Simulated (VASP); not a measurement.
Input of a VASP 6.6.1 run:

INCAR

```
ALGO = Normal ; EDIFF = 1E-7
EDIFFG = -0.002 ; ENCUT = 500
GGA = PS ; GGA_COMPAT = False
IBRION = 2 ; ISIF = 3
ISMEAR = 0 ; IVDW = 12
LASPH = True ; LCHARG = False
LREAL = False ; LWAVE = False
NELM = 120 ; NELMIN = 4
NSW = 100 ; PREC = Accurate
SIGMA = 0.1
```

Contents of KPOINTS:

```
k-points
0
Gamma
  18 18 18
```

Contents of POSCAR:

```
Ta
1.0
   -1.6188802515      1.6188802515      1.6188802515
    1.6188802515     -1.6188802515      1.6188802515
    1.6188802515      1.6188802515     -1.6188802515
Ta
1
Direct
    0.0000000000      0.0000000000      0.0000000000
```

Potentials or basis: VASP PAW PBE potentials, release 64 (Ta_pv).

Launch:

```console
$ cat potpaw_PBE.64/Ta_pv/POTCAR > POTCAR
$ mpirun -np 1 vasp_std > vasp.out
```

Question: Estimate the dispersion energy per atom.

Answer: -0.767 eV.

Question: What does it give for the relaxed volume?

Answer: 17.10 Å³/atom.

Step by step:
```tsv
step	energy change (eV)	largest force (eV/Å)	pressure (GPa)	volume (Å³)
1	0.0000	0.0000	1.77	16.97
2	0.0037	0.0000	-4.14	17.44
3	-0.0007	0.0000	0.00	17.10
```

Caveat: the PAW data sets were made with another functional, which shifts forces and pressure a little.

Timing: the PBEsol+D3(BJ) cell relaxation behind this took 31 s of wall time on one MPI rank of Intel Xeon 8481C. The host was shared with other jobs.
